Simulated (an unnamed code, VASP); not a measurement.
Two plane-wave programs on InP

INCAR

```
PREC = Accurate
ENCUT = 600
EDIFF = 1E-6
ISMEAR = -1
SIGMA = 0.08
LREAL = F
LASPH = T
NELM = 80
ALGO = Normal
ISIF = 3
LWAVE = F
LCHARG = F
GGA = PS
IBRION = 2
NSW = 100
EDIFFG = -0.002
```

The input KPOINTS:

```
Automatic mesh
0
Gamma
  12 12 12
```

The input POSCAR:

```
InP
1.0
    2.9305000000      2.9305000000      0.0000000000
   -2.9305000000      2.9305000000      0.0000000000
    0.0000000000      2.9305000000      2.9305000000
In P
1 1
Direct
    0.0000000000      0.0000000000      0.0000000000
    0.7500000000      0.2500000000      0.5000000000
```

Input for the unnamed code:

```yaml
crystal:
  lattice:
    - [2.9305, 2.9305, 0.0]
    - [-2.9305, 2.9305, 0.0]
    - [0.0, 2.9305, 2.9305]
  atoms:
    - { symbol: In, position: [0.0, 0.0, 0.0] }
    - { symbol: P, position: [0.75, 0.25, 0.5] }
kpoints:
  mp_grid: { grid: [12, 12, 12] }
scf:
  occupations: { method: fermi_dirac, width: 0.08 }
hamiltonian:
  xc: pbesol
  pseudopotentials: { kind: paw }
relax:
  f_tol: 0.002
  max_steps: 80
  cell: {}
output:
  forces: true
  stress: true
```

Alike in both runs: task relaxation of cell and atoms; functional PBEsol; k mesh 12 × 12 × 12; occupations fermi-dirac, width 0.08 eV; no spin polarisation.

```csv
,VASP,unnamed code
version,VASP 6.6.1,unnamed code
potentials or method,"VASP PAW PBE potentials, release 64 (In_d, P)","PAW with the unnamed code's default frozen-core files, scalar-relativistic"
plane-wave cutoff (eV),600,420
valence electrons in the cell,18,18
```

```tsv
	VASP	unnamed code	unnamed code less VASP
relaxed volume (Å³/atom)	25.40	25.39	-0.006
relaxed length of the cell vector where the two differ most in proportion (Å)	4.157	4.157	-0.0003
```

VASP's potentials were made for PBE, not for PBEsol.

Time and hardware:

- unnamed code: 19 s of wall time on 1 thread of an Intel Xeon at 2.3 GHz, started by `dft run input.yaml --threads 1 --pin off --max-ram 3072MiB --backend cpu --events-out ev --progress --plain --runs-dir out`.

Each time is that of a single run on a host shared with other jobs, which can slow it. The unnamed code's time covers its whole relaxation, of 4 steps. The unnamed code was a development build. These times show the scale of the cost.
